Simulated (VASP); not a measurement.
**Nd3BeCl: single point with PBE**

Crystal: Nd3BeCl.

```
Nd Be Cl
1.0
     5.42784    0.00000    0.00000
     0.00000    5.42784    0.00000
     0.00000    0.00000    5.42784
Nd Be Cl
3 1 1
Direct
  0.50000 0.00000 0.50000
  0.50000 0.50000 0.00000
  0.00000 0.50000 0.50000
  0.50000 0.50000 0.50000
  0.00000 0.00000 0.00000
```

The cell was built from a structure type or drawn by symmetry, and may not be a known phase.

| Quantity | Value |
| --- | --- |
| Program | VASP 6.6.1 |
| Task | single point |
| Functional | PBE |
| Potentials or basis | VASP PAW PBE potentials, release 64 (Nd_3, Be, Cl), 4f in core |
| Cutoff | 600 eV |
| k mesh | 8 × 8 × 8 |
| Occupations | gaussian, width 0.1 eV |
| Spin | no spin polarisation |

```
Pressure               : 0.1 GPa
Band gap on the k mesh : zero (bands 21 and 22 overlap by 1.43 eV)
```

Levels at points of the mesh, in eV from the Fermi level:
| k point | band 17 | band 18 | band 19 | band 20 | band 21 | band 22 | band 23 | band 24 | band 25 | band 26 |
| --- | --- | --- | --- | --- | --- | --- | --- | --- | --- | --- |
| (0.00, 0.00, 0.00) | -4.35 | -1.56 | -0.90 | -0.90 | -0.67 | -0.67 | -0.67 | 1.97 | 1.97 | 1.97 |
| (0.50, 0.00, 0.00) | -3.53 | -1.28 | -0.34 | -0.09 | 0.08 | 0.15 | 0.15 | 0.28 | 0.83 | 0.83 |
| (0.50, 0.50, 0.00) | -2.55 | -1.63 | -1.63 | -0.56 | 0.76 | 0.90 | 0.90 | 0.95 | 0.95 | 1.46 |
| (0.50, 0.50, 0.50) | -2.36 | -2.36 | -2.36 | -0.97 | -0.25 | 1.03 | 1.03 | 1.03 | 1.24 | 1.24 |

Run time: 110 s on 1 thread of Intel(R) Xeon(R) 6975P-C (Granite Rapids), with other jobs on the host, peak memory 0.44 GiB.

Caveat: spin-orbit coupling is left out, which moves the levels of the heavy elements; the 4f electrons are frozen in the core, so they carry no moment and show no levels; the run has no spin polarisation. With open d or f shells a metallic result of PBE can be an artefact of self-interaction; +U or a hybrid may open a gap.
